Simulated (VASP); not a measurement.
# Ta2H (C222) in VASP: single point with PBEsol

Aim: the single point of Ta2H with PBEsol.

Everything below comes from runs of VASP 6.6.1. Logs are shortened: lines on timing, memory, paths and dates and some standing lists are left out, and cuts for length are marked.

### Step 1. The cell of the first run

It takes space group C222 (No. 21, orthorhombic). Conventional cell: a = 3.375 Å, b = 4.731 Å, c = 4.759 Å, α = 90.00°, β = 90.00°, γ = 90.00°. Ta (site symmetry 2) has 2 H at 1.92 Å within 2.5 Å. Within 2.5 Å of H (site symmetry 222) lie 4 Ta at 1.92 Å.

### Step 2. Single point, PBEsol

File INCAR:

```
PREC = Accurate
ENCUT = 500
EDIFF = 1E-6
ISMEAR = 0
SIGMA = 0.1
LREAL = False
LASPH = True
NELM = 120
ALGO = Normal
ISIF = 2
LWAVE = False
LCHARG = True
GGA = PS
LELF = True
LVHAR = True
NBANDS = 18
GGA_COMPAT = False
```

File KPOINTS:

```
Automatic mesh
0
Gamma
  6 6 4
```

File POSCAR:

```
Ta2H
1.0
    1.6876985127     -2.3653556734      0.0000000000
    1.6876985127      2.3653556734      0.0000000000
    0.0000000000      0.0000000000      4.7585967873
Ta H
2 1
Direct
    0.0000000000      0.5000000000      0.2642942809
    0.5000000000      0.0000000000      0.7357057191
    0.0000000000      0.0000000000      0.0000000000
```

Potentials or basis: VASP PAW PBE potentials, release 64 (Ta_pv, H).

Started as:

```bash
$ cat potpaw_PBE.64/Ta_pv/POTCAR potpaw_PBE.64/H/POTCAR > POTCAR
$ mpirun -np 1 vasp_std > vasp.out
```

OUTCAR:

```text
PREC = Accurate
   ENCUT = 500
   EDIFF = 1E-6
   ISMEAR = 0
   LREAL = False
   LASPH = True
   NELM = 120
   ISIF = 2
   GGA = PS

 ion  position               nearest neighbor table
   1  0.000  0.500  0.264-   3 1.92   3 1.92   2 2.81   2 2.81   2 3.03   2 3.03   2 3.26   2 3.26
                             2 3.45   2 3.45
   2  0.500  0.000  0.736-   3 1.92   3 1.92   1 2.81   1 2.81   1 3.03   1 3.03   1 3.26   1 3.26
                             1 3.45   1 3.45
   3  0.000  0.000  0.000-   1 1.92   2 1.92   1 1.92   2 1.92

  LATTYP: Found a base centered orthorhombic cell.
 ALAT       =     3.3753970254
 B/A-ratio  =     1.4015273792
 C/A-ratio  =     1.4097887601

  Lattice vectors:

 A1 = (   1.6876985127,  -2.3653556734,   0.0000000000)
 A2 = (   1.6876985127,   2.3653556734,   0.0000000000)
 A3 = (   0.0000000000,   0.0000000000,   4.7585967873)

Analysis of symmetry for initial positions (statically):
=====================================================================
 Subroutine PRICEL returns:
 Original cell was already a primitive cell.

 Routine SETGRP: Setting up the symmetry group for a
 base centered orthorhombic supercell.

 Subroutine GETGRP returns: Found  4 space group operations
 (whereof  4 operations were pure point group operations)
 out of a pool of  8 trial point group operations.

The static configuration has the point symmetry D_2 .

Analysis of symmetry for dynamics (positions and initial velocities):
=====================================================================
 Subroutine PRICEL returns:
 Original cell was already a primitive cell.

 Routine SETGRP: Setting up the symmetry group for a
 base centered orthorhombic supercell.

 Subroutine GETGRP returns: Found  4 space group operations
 (whereof  4 operations were pure point group operations)
 out of a pool of  8 trial point group operations.

The dynamic configuration has the point symmetry D_2 .

 Subroutine INISYM returns: Found  4 space group operations
 (whereof  4 operations are pure point group operations),
 and found     1 'primitive' translations

----------------------------------------------------------------------------------------

                                     Primitive cell

  volume of cell :      37.9927

  direct lattice vectors                    reciprocal lattice vectors
     1.687698513 -2.365355673  0.000000000     0.296261445 -0.211384700  0.000000000
     1.687698513  2.365355673  0.000000000     0.296261445  0.211384700  0.000000000
     0.000000000  0.000000000  4.758596787     0.000000000  0.000000000  0.210145983

  length of vectors
     2.905724304  2.905724304  4.758596787     0.363942764  0.363942764  0.210145983

  position of ions in fractional coordinates (direct lattice)
     0.000000000  0.500000000  0.264294281
     0.500000000  0.000000000  0.735705719
     0.000000000  0.000000000  0.000000000

  ion indices of the primitive-cell ions
   primitive index   ion index
                 1           1
                 2           2
                 3           3

----------------------------------------------------------------------------------------

 KPOINTS: Automatic mesh

Automatic generation of k-mesh.
 Grid dimensions read from file:
 generate k-points for:    6    6    4

 Generating k-lattice:

  Cartesian coordinates                     Fractional coordinates (reciprocal lattice)
     0.049376907 -0.035230783  0.000000000     0.166666667  0.000000000  0.000000000
     0.049376907  0.035230783  0.000000000     0.000000000  0.166666667  0.000000000
     0.000000000  0.000000000  0.052536496     0.000000000  0.000000000  0.250000000

  Length of vectors
     0.060657127  0.060657127  0.052536496

  Shift w.r.t. Gamma in fractional coordinates (k-lattice)
     0.000000000  0.000000000  0.000000000

 Subroutine IBZKPT returns following result:
 ===========================================

 Found     39 irreducible k-points:

 Following reciprocal coordinates:
            Coordinates               Weight
  0.000000  0.000000  0.000000      1.000000
  0.166667  0.000000  0.000000      4.000000
  0.333333  0.000000  0.000000      4.000000
  0.500000  0.000000  0.000000      2.000000
  0.166667  0.166667  0.000000      2.000000
  0.333333  0.166667  0.000000      4.000000
[... 16 lines left out ...]
  0.333333  0.333333  0.250000      4.000000
  0.500000  0.333333  0.250000      8.000000
 [... further k-points ...]
   k-points           NKPTS =     39   k-points in BZ     NKDIM =     39   number of bands    NBANDS=     18
   number of dos      NEDOS =    301   number of ions     NIONS =      3
   total plane-waves  NPLWV =  20736
   dimension x,y,z NGX =    24 NGY =   24 NGZ =   36
   dimension x,y,z NGXF=    48 NGYF=   48 NGZF=   72
   ions per type =               2   1
   NGX,Y,Z   is equivalent  to a cutoff of  13.73, 13.73, 12.58 a.u.
   NGXF,Y,Z  is equivalent  to a cutoff of  27.46, 27.46, 25.15 a.u.
 SYSTEM =  unknown system
   PREC   = accura    normal or accurate (medium, high low for compatibility)
   ISTART =      0    job   : 0-new  1-cont  2-samecut
   ICHARG =      2    charge: 1-file 2-atom 10-const
   ISPIN  =      1    spin polarized calculation?
   LNONCOLLINEAR =      F non collinear calculations
   LSORBIT =      F    spin-orbit coupling
   LASPH  =      T    aspherical Exc in radial PAW
   ENCUT  =  500.0 eV  36.75 Ry    6.06 a.u.   5.30  5.30  8.68*2*pi/ulx,y,z
   NELM   =    120;   NELMIN=  2; NELMDL= -5     # of ELM steps
   EDIFF  = 0.1E-05   stopping-criterion for ELM
   LREAL  =      F    real-space projection
   EDIFFG = 0.1E-04   stopping-criterion for IOM
   NSW    =      0    number of steps for IOM
   IBRION =     -1    ionic relax: 0-MD 1-quasi-New 2-CG
   NFREE  =      0    steps in history (QN), initial steepest desc. (CG)
   ISIF   =      2    stress and relaxation
   ISYM   =      2    0-nonsym 1-usesym 2-fastsym
   POTIM  = 0.5000    time-step for ionic-motion
   TEBEG  =    0.0;   TEEND  =   0.0 temperature during run
   PSTRESS=    0.0 pullay stress
   NELECT =      23.0000    total number of electrons
   NUPDOWN=      -1.0000    fix difference up-down
   EMIN   =  10.00;   EMAX   =-10.00  energy-range for DOS
   EFERMI =   0.00;   METHOD = LEGACY
   ISMEAR =     0;   SIGMA  =   0.10  broadening in eV -4-tet -1-fermi 0-gaus
   EFERMI_NEDOS =   21; number of points for ismear=-14 and -15
   IALGO  =     38    algorithm
   IMIX   =      4    mixing-type and parameters
     AMIX     =   0.40;   BMIX     =  1.00
     AMIX_MAG =   1.60;   BMIX_MAG =  1.00
  volume/ion in A,a.u.               =      12.66        85.46
  Fermi-wavevector in a.u.,A,eV,Ry     =   1.384897  2.617075 26.095141  1.917939
  Thomas-Fermi vector in A             =   2.509358
   LORBIT       =      0    0 simple, 1 ext, 2 COOP (PROOUT), +10 PAW based schemes
   GGA     = PS    functional components
   LHFCALC =     F    Hartree Fock is set to
   AEXX    =    0.0000 exact exchange contribution
   IVDW    =     0    specifies the selected vdW correction
   LEPSILON=     F    determine dielectric tensor
   LRPA    =     F    only Hartree local field effects (RPA)
 non-spin polarized calculation
 Gauss-broadening in eV      SIGMA  =   0.10
  energy-cutoff  :      500.00
  volume of cell :       37.99
 maximum number of plane-waves:       986
 NGX is ok and might be reduce to    24

 number of electron      22.9999997 magnetization

 Free energy of the ion-electron system (eV)
  ---------------------------------------------------
  ext. energy  EPLUGINS =         0.00000000
  ---------------------------------------------------
  free energy    TOTEN  =       -28.95936869 eV

  energy without entropy =      -28.94988424  energy(sigma->0) =      -28.95462646

 E-fermi :   5.3514     XC(G=0): -12.7113

 val. band max:        5.3373193828   @ k =   0.1667   0.0000   0.0000
 cond. band min:       5.3592494638   @ k =   0.5000   0.5000   0.0000
 fundamental gap:      0.0219300810
 Fermi energy:         5.3514179388

 k-point     1 :       0.0000    0.0000    0.0000
  band No.  band energies     occupation
      1     -28.9865      2.00000
      2     -28.2340      2.00000
      3     -27.9262      2.00000
      4     -27.9163      2.00000
      5     -27.8866      2.00000
      6     -27.8577      2.00000
[... 10 lines left out ...]
     17       9.6867      0.00000
     18      12.5277      0.00000

 k-point     2 :       0.1667    0.0000    0.0000
  band No.  band energies     occupation
      1     -28.8989      2.00000
      2     -28.3416      2.00000
      3     -28.0931      2.00000
      4     -27.9862      2.00000
      5     -27.9627      2.00000
      6     -27.8907      2.00000
[... 10 lines left out ...]
     17      10.0100      0.00000
     18      13.0078      0.00000

 k-point     3 :       0.3333    0.0000    0.0000
  band No.  band energies     occupation
      1     -28.6950      2.00000
      2     -28.6393      2.00000
      3     -28.4712      2.00000
      4     -28.1250      2.00000
      5     -28.0108      2.00000
      6     -27.9284      2.00000
[... 10 lines left out ...]
     17       9.6635      0.00000
     18      12.6798      0.00000

 k-point     4 :       0.5000    0.0000    0.0000
  band No.  band energies     occupation
      1     -28.8026      2.00000
      2     -28.7227      2.00000
      3     -28.3746      2.00000
      4     -28.3395      2.00000
      5     -28.0090      2.00000
      6     -27.9532      2.00000
[... 375 lines left out ...]
      4     -28.1071      2.00000
      5     -28.0247      2.00000
      6     -27.9955      2.00000
[... 10 lines left out ...]
     17      10.1739      0.00000
     18      10.4566      0.00000

 k-point    23 :       0.3333    0.3333    0.2500
  band No.  band energies     occupation
      1     -28.7394      2.00000
      2     -28.6344      2.00000
      3     -28.5886      2.00000
      4     -28.4506      2.00000
      5     -28.2128      2.00000
      6     -28.0581      2.00000
[... 10 lines left out ...]
     17      11.7953      0.00000
     18      12.6812      0.00000

 k-point    24 :       0.5000    0.3333    0.2500
  band No.  band energies     occupation
      1     -28.8200      2.00000
      2     -28.7067      2.00000
      3     -28.5311      2.00000
      4     -28.4500      2.00000
      5     -28.2785      2.00000
      6     -28.0219      2.00000
[... 10 lines left out ...]
     17      12.3190      0.00000
     18      13.1514      0.00000

 [... further k-points ...]

------------------------ aborting loop because EDIFF is reached ----------------------------------------

  FORCE on cell =-STRESS in cart. coord.  units (eV):
  Direction    XX          YY          ZZ          XY          YZ          ZX
  --------------------------------------------------------------------------------------
  -------------------------------------------------------------------------------------
  Total       -0.1310287      0.1752200      0.2123975      0.0000000      0.0000000      0.0000000
  in kB       -5.5255652      7.3891442      8.9569427      0.0000000      0.0000000      0.0000000
  external PRESSURE =       3.6068406 kB  Pullay stress =       0.0000000 kB

 VOLUME and BASIS-vectors are now :
 -----------------------------------------------------------------------------
  energy-cutoff  :      500.00
  volume of cell :       37.99
      direct lattice vectors                 reciprocal lattice vectors
     1.687698513 -2.365355673  0.000000000     0.296261445 -0.211384700  0.000000000
     1.687698513  2.365355673  0.000000000     0.296261445  0.211384700  0.000000000
     0.000000000  0.000000000  4.758596787     0.000000000  0.000000000  0.210145983

 POSITION                                       TOTAL-FORCE (eV/Angst)
 -----------------------------------------------------------------------------------
      0.84385      1.18268      1.25767         0.000000     -0.000000     -0.083883
      0.84385     -1.18268      3.50093        -0.000000     -0.000000      0.083883
      0.00000      0.00000      0.00000         0.000000      0.000000      0.000000
 -----------------------------------------------------------------------------------
    total drift:                                0.000000     -0.000000      0.000000

  FREE ENERGIE OF THE ION-ELECTRON SYSTEM (eV)
  ---------------------------------------------------
  free  energy   TOTEN  =       -28.9593686909 eV

  energy  without entropy=      -28.9498842353  energy(sigma->0) =      -28.95462646
```

Wall time 12 s (1 thread of Intel Xeon 8481C, shared host); peak memory 0.17 GiB.

What came out:

* Free energy: -28.9594 eV
* Pressure: 0.4 GPa
* Largest force: 0.084 eV/Å
* Band gap on the k mesh: zero (an odd number of electrons rules out a gap without spin polarisation)

Forces in eV/Å, atoms in the order of the input:
```
Ta   0.000  0.000 -0.084
Ta   0.000  0.000  0.084
H    0.000  0.000  0.000
```

Levels at points of the mesh, in eV from the Fermi level:
```tsv
k point	band 8	band 9	band 10	band 11	band 12	band 13	band 14	band 15
(0.00, 0.00, 0.00)	-4.44	-2.94	-0.53	0.37	0.41	0.83	3.28	3.58
(0.50, 0.00, 0.00)	-3.19	-2.61	-1.69	-0.72	-0.71	2.90	3.09	4.31
(0.50, 0.50, 0.00)	-4.45	-3.80	-2.21	0.01	3.43	3.93	6.16	6.28
(0.00, 0.00, 0.50)	-5.80	-2.12	-1.03	-0.66	0.41	2.47	3.10	3.10
(0.50, 0.00, 0.50)	-4.39	-1.76	-1.65	-0.33	1.11	3.24	3.34	4.41
(0.50, 0.50, 0.50)	-3.01	-2.97	-2.03	0.44	0.49	0.83	1.65	6.20
```

Caveat: the k points lie up to 0.38 Å⁻¹ apart, too coarse for converged energies and pressures of a metal; the PAW data sets were made with another functional, which shifts forces and pressure a little; spin-orbit coupling is left out, which moves the levels of the heavy elements.

The gap in the log of VASP goes by the Fermi energy; the results here count the filled bands.